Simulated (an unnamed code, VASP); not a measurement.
## AlNi3 in VASP and in the unnamed code

Contents of INCAR:

```
PREC = Accurate
ENCUT = 600
EDIFF = 1E-6
ISMEAR = 0
SIGMA = 0.1
LREAL = F
LASPH = T
NELM = 150
ALGO = Normal
ISIF = 3
LWAVE = F
LCHARG = F
ISPIN = 2
MAGMOM = 0 0.3 0.3 0.3
LORBIT = 11
LMAXMIX = 4
GGA = PE
IBRION = 2
NSW = 100
EDIFFG = -0.01
KPAR = 2
```

File KPOINTS:

```
regular mesh
0
Gamma
  14 14 14
```

POSCAR

```
AlNi3
1.0
    3.5667504330      0.0000000000      0.0000000000
    0.0000000000      3.5667504330      0.0000000000
    0.0000000000      0.0000000000      3.5667504330
Al Ni
1 3
Direct
    0.0000000000      0.0000000000      0.0000000000
    0.0000000000      0.5000000000      0.5000000000
    0.5000000000      0.0000000000      0.5000000000
    0.5000000000      0.5000000000      0.0000000000
```

Input for the unnamed code:

```yaml
crystal:
  lattice:
    - [3.566750433, 0.0, 0.0]
    - [0.0, 3.566750433, 0.0]
    - [0.0, 0.0, 3.566750433]
  atoms:
    - { symbol: Al, position: [0.0, 0.0, 0.0] }
    - { symbol: Ni, position: [0.0, 0.5, 0.5], spin: 0.3 }
    - { symbol: Ni, position: [0.5, 0.0, 0.5], spin: 0.3 }
    - { symbol: Ni, position: [0.5, 0.5, 0.0], spin: 0.3 }
basis:
  ecutwfc: 420
kpoints:
  mp_grid: { grid: [14, 14, 14] }
hamiltonian:
  xc: pbe
scf:
  occupations: { method: gaussian, width: 0.1 }
output:
  forces: true
  stress: true
  eigenvalues: true
  populations: true
magnetization:
  spin_polarized: true
relax:
  adjacent_minimum: "off"
  f_tol: 0.01
  max_steps: 80
  cell: { stress_tol: 0.05 }
```

Alike in both runs: task relaxation of cell and atoms; functional PBE; k mesh 14 × 14 × 14; occupations gaussian, width 0.1 eV; collinear spin.

|  | VASP | unnamed code |
| --- | --- | --- |
| version | VASP 6.6.1 | unnamed code |
| potentials or method | VASP PAW PBE potentials, release 64 (Al, Ni) | scalar-relativistic, plane waves, PAW |
| plane-wave cutoff (eV) | 600 | 420 |
| valence electrons in the cell | 33 | 57 |

The unnamed code gave:

- gap on the k mesh at the Fermi level, each at its own relaxed structure (eV): none
- net moment per atom (μB): 0.18
- size of the moment on the site where the two differ most (μB): 0.28
- relaxed volume (Å³/atom): 11.34
- relaxed length of the cell vector where the two differ most in proportion (Å): 3.567

**Question.** Which values does VASP return?

**Answer.** gap on the k mesh at the Fermi level, each at its own relaxed structure (eV): none; net moment per atom (μB): 0.18; size of the moment on the site where the two differ most (μB): 0.26; relaxed volume (Å³/atom): 11.34; relaxed length of the cell vector where the two differ most in proportion (Å): 3.567.

Site moments also hang on the region over which each program counts them. A gap of «none» marks a metal or a gap that the smearing closes. VASP's potentials hold 33 valence electrons a cell and the unnamed code's 57, so a difference there can come from the potentials and not from the codes.

Noted on VASP's run: the relaxation stopped at its first step, so nothing moved.

How long it took:

|  | VASP | unnamed code |
| --- | --- | --- |
| wall time | not given | 132 s |
| run on | 2 cores (one MPI rank each) | 1 thread |
| processor | Intel Xeon 6975P-C (Granite Rapids) | not recorded |
| launch command | `mpirun -np 2 vasp_std > vasp.out` | `dft run input.yaml --threads 1 --pin off --max-ram 2560MiB --backend cpu --events-out ev --progress --plain --runs-dir out` |

Each time is that of a single run on a host shared with other jobs, which can slow it. The unnamed code's time covers its whole relaxation, of 2 steps. The unnamed code was a development build. These times show the scale of the cost.
